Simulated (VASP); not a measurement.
# WSe2 (v_r1.a) in VASP: single point with PBEsol+D4

Aim: the single point of WSe2 (v_r1.a) with PBEsol+D4.

Program: VASP 6.6.1. These are calculated values, not measurements. Logs are shortened: lines on timing, memory, paths and dates and some standing lists are left out, and cuts for length are marked.

## Step 1: The cell of the first run

The cell holds a slab with vacuum, 3 atoms: a = 3.214 Å, b = 3.214 Å, c = 21.560 Å, α = 90.00°, β = 90.00°, γ = 120.00°.

## Step 2: Single point, PBEsol+D4

Input file INCAR:

```
PREC = Accurate ; ENCUT = 400
EDIFF = 1E-6 ; ISMEAR = 0
SIGMA = 0.04 ; LREAL = F
LASPH = T ; NELM = 120
ALGO = Normal ; ISIF = 2
LWAVE = F ; LCHARG = F
LDIPOL = T ; IDIPOL = 3
DIPOL = 0.5 0.5 0.428 ; GGA = PS
IVDW = 13 ; NBANDS = 20
GGA_COMPAT = F ; NELMDL = -8
```

Input file KPOINTS:

```
regular mesh
0
Gamma
  12 12 1
```

Input file POSCAR:

```
WSe2
1.0
    3.2137710418      0.0000000000      0.0000000000
   -1.6068855209      2.7832073642      0.0000000000
    0.0000000000      0.0000000000     21.5600000000
Se W
2 1
Direct
    0.6666666667      0.3333333333      0.3497724559
    0.6666666667      0.3333333333      0.5067984804
    0.3333333333      0.6666666667      0.4282110258
```

Potentials or basis: VASP PAW PBE potentials, release 64 (Se, W_sv).

On the command line:

```bash
$ cat potpaw_PBE.64/Se/POTCAR potpaw_PBE.64/W_sv/POTCAR > POTCAR
$ mpirun -np 1 vasp_std > vasp.out
```

OUTCAR:

```text
PREC = Accurate
   ENCUT = 400
   EDIFF = 1E-6
   ISMEAR = 0
   LREAL = F
   LASPH = T
   NELM = 120
   ISIF = 2
   GGA = PS
   IVDW = 13
   NELMDL = -8

 ion  position               nearest neighbor table
   1  0.667  0.333  0.350-   3 2.51   3 2.51   3 2.51
   2  0.667  0.333  0.507-   3 2.51   3 2.51   3 2.51
   3  0.333  0.667  0.428-   1 2.51   1 2.51   1 2.51   2 2.51   2 2.51   2 2.51

  LATTYP: Found a hexagonal cell.
 ALAT       =     3.2137710418
 C/A-ratio  =     6.7086297436

  Lattice vectors:

 A1 = (   3.2137710418,   0.0000000000,   0.0000000000)
 A2 = (  -1.6068855209,   2.7832073642,   0.0000000000)
 A3 = (   0.0000000000,   0.0000000000,  21.5600000000)

Analysis of symmetry for initial positions (statically):
=====================================================================
 Subroutine PRICEL returns:
 Original cell was already a primitive cell.

 Routine SETGRP: Setting up the symmetry group for a
 hexagonal supercell.

 Subroutine GETGRP returns: Found  6 space group operations
 (whereof  6 operations were pure point group operations)
 out of a pool of 24 trial point group operations.

The static configuration has the point symmetry C_3v.

Analysis of symmetry for dynamics (positions and initial velocities):
=====================================================================
 Subroutine PRICEL returns:
 Original cell was already a primitive cell.

 Routine SETGRP: Setting up the symmetry group for a
 hexagonal supercell.

 Subroutine GETGRP returns: Found  6 space group operations
 (whereof  6 operations were pure point group operations)
 out of a pool of 24 trial point group operations.

The dynamic configuration has the point symmetry C_3v.

 Subroutine INISYM returns: Found  6 space group operations
 (whereof  6 operations are pure point group operations),
 and found     1 'primitive' translations

----------------------------------------------------------------------------------------

                                     Primitive cell

  volume of cell :     192.8454

  direct lattice vectors                    reciprocal lattice vectors
     3.213771042  0.000000000  0.000000000     0.311160934  0.179648849  0.000000000
    -1.606885521  2.783207364  0.000000000     0.000000000  0.359297698  0.000000000
     0.000000000  0.000000000 21.560000000     0.000000000  0.000000000  0.046382189

  length of vectors
     3.213771042  3.213771042 21.560000000     0.359297698  0.359297698  0.046382189

  position of ions in fractional coordinates (direct lattice)
     0.666666667  0.333333333  0.349772456
     0.666666667  0.333333333  0.506798480
     0.333333333  0.666666667  0.428211026

  ion indices of the primitive-cell ions
   primitive index   ion index
                 1           1
                 2           2
                 3           3

----------------------------------------------------------------------------------------

 KPOINTS: regular mesh

Automatic generation of k-mesh.
 Grid dimensions read from file:
 generate k-points for:   12   12    1

 Generating k-lattice:

  Cartesian coordinates                     Fractional coordinates (reciprocal lattice)
     0.025930078  0.014970737  0.000000000     0.083333333 -0.000000000  0.000000000
     0.000000000  0.029941475  0.000000000     0.000000000  0.083333333  0.000000000
     0.000000000  0.000000000  0.046382189     0.000000000  0.000000000  1.000000000

  Length of vectors
     0.029941475  0.029941475  0.046382189

  Shift w.r.t. Gamma in fractional coordinates (k-lattice)
     0.000000000  0.000000000  0.000000000

 Subroutine IBZKPT returns following result:
 ===========================================

 Found     19 irreducible k-points:

 Following reciprocal coordinates:
            Coordinates               Weight
  0.000000  0.000000  0.000000      1.000000
  0.083333 -0.000000  0.000000      6.000000
  0.166667  0.000000  0.000000      6.000000
  0.250000  0.000000  0.000000      6.000000
  0.333333 -0.000000  0.000000      6.000000
  0.416667  0.000000  0.000000      6.000000
[... 11 lines left out ...]
  0.333333  0.250000  0.000000     12.000000
  0.333333  0.333333  0.000000      2.000000
   k-points           NKPTS =     19   k-points in BZ     NKDIM =     19   number of bands    NBANDS=     20
   number of dos      NEDOS =    301   number of ions     NIONS =      3
   total plane-waves  NPLWV =  82944
   dimension x,y,z NGX =    24 NGY =   24 NGZ =  144
   dimension x,y,z NGXF=    48 NGYF=   48 NGZF=  288
   ions per type =               2   1
   NGX,Y,Z   is equivalent  to a cutoff of  12.42, 12.42, 11.10 a.u.
   NGXF,Y,Z  is equivalent  to a cutoff of  24.83, 24.83, 22.21 a.u.
 SYSTEM =  unknown system
   PREC   = accura    normal or accurate (medium, high low for compatibility)
   ISTART =      0    job   : 0-new  1-cont  2-samecut
   ICHARG =      2    charge: 1-file 2-atom 10-const
   ISPIN  =      1    spin polarized calculation?
   LNONCOLLINEAR =      F non collinear calculations
   LSORBIT =      F    spin-orbit coupling
   LASPH  =      T    aspherical Exc in radial PAW
   ENCUT  =  400.0 eV  29.40 Ry    5.42 a.u.   5.24  5.24 35.16*2*pi/ulx,y,z
   NELM   =    120;   NELMIN=  2; NELMDL= -8     # of ELM steps
   EDIFF  = 0.1E-05   stopping-criterion for ELM
   LREAL  =      F    real-space projection
   EDIFFG = 0.1E-04   stopping-criterion for IOM
   NSW    =      0    number of steps for IOM
   IBRION =     -1    ionic relax: 0-MD 1-quasi-New 2-CG
   NFREE  =      0    steps in history (QN), initial steepest desc. (CG)
   ISIF   =      2    stress and relaxation
   ISYM   =      2    0-nonsym 1-usesym 2-fastsym
   POTIM  = 0.5000    time-step for ionic-motion
   TEBEG  =    0.0;   TEEND  =   0.0 temperature during run
   PSTRESS=    0.0 pullay stress
   NELECT =      26.0000    total number of electrons
   NUPDOWN=      -1.0000    fix difference up-down
   EMIN   =  10.00;   EMAX   =-10.00  energy-range for DOS
   EFERMI =   0.00;   METHOD = LEGACY
   ISMEAR =     0;   SIGMA  =   0.04  broadening in eV -4-tet -1-fermi 0-gaus
   EFERMI_NEDOS =   21; number of points for ismear=-14 and -15
   IALGO  =     38    algorithm
   IMIX   =      4    mixing-type and parameters
     AMIX     =   0.40;   BMIX     =  1.00
     AMIX_MAG =   1.60;   BMIX_MAG =  1.00
  volume/ion in A,a.u.               =      64.28       433.79
  Fermi-wavevector in a.u.,A,eV,Ry     =   0.839453  1.586335  9.587763  0.704681
  Thomas-Fermi vector in A             =   1.953674
   LORBIT       =      0    0 simple, 1 ext, 2 COOP (PROOUT), +10 PAW based schemes
   GGA     = PS    functional components
   LHFCALC =     F    Hartree Fock is set to
   AEXX    =    0.0000 exact exchange contribution
   IVDW    =    13    specifies the selected vdW correction
   LEPSILON=     F    determine dielectric tensor
   LRPA    =     F    only Hartree local field effects (RPA)
 non-spin polarized calculation
 Gauss-broadening in eV      SIGMA  =   0.04
  energy-cutoff  :      400.00
  volume of cell :      192.85
 maximum number of plane-waves:      3532
 NGX is ok and might be reduce to    24
   NGX = 11   NGY = 11   NGZ = 71

 dipolmoment           0.000000      0.000000      0.000120 electrons x Angstroem

 number of electron      26.0000006 magnetization

 dipolmoment           0.000000      0.000000     -0.000148 electrons x Angstroem

 Free energy of the ion-electron system (eV)
  ---------------------------------------------------
  ext. energy  EPLUGINS =         0.00000000
  ---------------------------------------------------
  free energy    TOTEN  =       -23.20381225 eV

  energy without entropy =      -23.20381225  energy(sigma->0) =      -23.20381225

 E-fermi :  -1.4359     XC(G=0):  -3.8477

 val. band max:       -1.6407485520   @ k =   0.3333   0.3333   0.0000
 cond. band min:      -0.0450683572   @ k =   0.1667   0.1667   0.0000
 fundamental gap:      1.5956801948
 Fermi energy:        -1.4359497291

 k-point     1 :       0.0000    0.0000    0.0000
  band No.  band energies     occupation
      1     -75.5186      2.00000
      2     -39.8276      2.00000
      3     -39.6144      2.00000
      4     -39.6144      2.00000
      5     -16.7182      2.00000
      6     -15.4357      2.00000
[... 12 lines left out ...]
     19       3.1460      0.00000
     20       3.5639      0.00000

 k-point     2 :       0.0833   -0.0000    0.0000
  band No.  band energies     occupation
      1     -75.5177      2.00000
      2     -39.8237      2.00000
      3     -39.6350      2.00000
      4     -39.6192      2.00000
      5     -16.6024      2.00000
      6     -15.3751      2.00000
[... 12 lines left out ...]
     19       3.2935      0.00000
     20       3.7898      0.00000

 k-point     3 :       0.1667    0.0000    0.0000
  band No.  band energies     occupation
      1     -75.5150      2.00000
      2     -39.8129      2.00000
      3     -39.6908      2.00000
      4     -39.6322      2.00000
      5     -16.2690      2.00000
      6     -15.2011      2.00000
[... 12 lines left out ...]
     19       3.7086      0.00000
     20       4.2293      0.00000

 k-point     4 :       0.2500    0.0000    0.0000
  band No.  band energies     occupation
      1     -75.5113      2.00000
      2     -39.7982      2.00000
      3     -39.7660      2.00000
      4     -39.6500      2.00000
      5     -15.7635      2.00000
      6     -14.9396      2.00000
[... 314 lines left out ...]
 k-point    18 :       0.3333    0.2500    0.0000
  band No.  band energies     occupation
      1     -75.5026      2.00000
      2     -39.8620      2.00000
      3     -39.7723      2.00000
      4     -39.7632      2.00000
      5     -14.1938      2.00000
      6     -14.1385      2.00000
[... 12 lines left out ...]
     19       5.6438      0.00000
     20       6.8579      0.00000

 k-point    19 :       0.3333    0.3333    0.0000
  band No.  band energies     occupation
      1     -75.5021      2.00000
      2     -39.8378      2.00000
      3     -39.8090      2.00000
      4     -39.7612      2.00000
      5     -14.0886      2.00000
      6     -14.0786      2.00000
[... 12 lines left out ...]
     19       5.0759      0.00000
     20       7.0784      0.00000

------------------------ aborting loop because EDIFF is reached ----------------------------------------

 vacuum level on the upper side and lower side of the slab       (xc-potential included)        -0.185        -0.182

  DFT-D4 for vdW energy calculation

  Edisp (eV):   -0.59660

  FORCE on cell =-STRESS in cart. coord.  units (eV):
  Direction    XX          YY          ZZ          XY          YZ          ZX
  --------------------------------------------------------------------------------------
  -------------------------------------------------------------------------------------
  Total       1.13491     1.13491     0.15339     0.00000     0.00000    -0.00000
  in kB       9.42898     9.42898     1.27436     0.00000     0.00000    -0.00000
  external pressure =        6.71 kB  Pullay stress =        0.00 kB

 VOLUME and BASIS-vectors are now :
 -----------------------------------------------------------------------------
  energy-cutoff  :      400.00
  volume of cell :      192.85
      direct lattice vectors                 reciprocal lattice vectors
     3.213771042  0.000000000  0.000000000     0.311160934  0.179648849  0.000000000
    -1.606885521  2.783207364  0.000000000     0.000000000  0.359297698  0.000000000
     0.000000000  0.000000000 21.560000000     0.000000000  0.000000000  0.046382189

 POSITION                                       TOTAL-FORCE (eV/Angst)
 -----------------------------------------------------------------------------------
      1.60689      0.92774      7.54109         0.000000      0.000000     -0.077385
      1.60689      0.92774     10.92658         0.000000     -0.000000      0.027238
     -0.00000      1.85547      9.23223        -0.000000      0.000000      0.050146
 -----------------------------------------------------------------------------------
    total drift:                                0.000000     -0.000000      0.000545

  FREE ENERGIE OF THE ION-ELECTRON SYSTEM (eV)
  ---------------------------------------------------
  free  energy   TOTEN  =       -23.8004103409 eV

  energy  without entropy=      -23.8004103409  energy(sigma->0) =      -23.80041034

 vacuum level on the upper side and lower side of the slab         3.256         3.259
```

It took 71 s on 1 thread of Intel Xeon Platinum 8375C at 2.90GHz (Ice Lake), shared host; peak memory 0.28 GiB.

What came out:

```yaml
Free_energy: -23.8004 eV
Largest_force: 0.077 eV/Å
Band_gap_on_the_k_mesh: 1.60 eV, indirect (least direct gap 1.94 eV)
Dispersion_energy_per_atom: -0.199 eV
```

Forces in eV/Å, atoms in the order of the input:
```
Se   0.000  0.000 -0.077
Se   0.000  0.000  0.027
W    0.000  0.000  0.050
```

Levels at points of the mesh, in eV from the valence-band top:
```
           k point  band 11  band 12  band 13  band 14  band 15  band 16
(0.00, 0.00, 0.00)    -1.01    -1.01    -0.63     3.23     3.23     3.39
(0.50, 0.00, 0.00)    -2.35    -1.08    -0.68     2.77     2.93     3.79
```

Caveat: the PAW data sets were made with another functional, which shifts forces and pressure a little; spin-orbit coupling is left out, which moves the levels of the heavy elements.
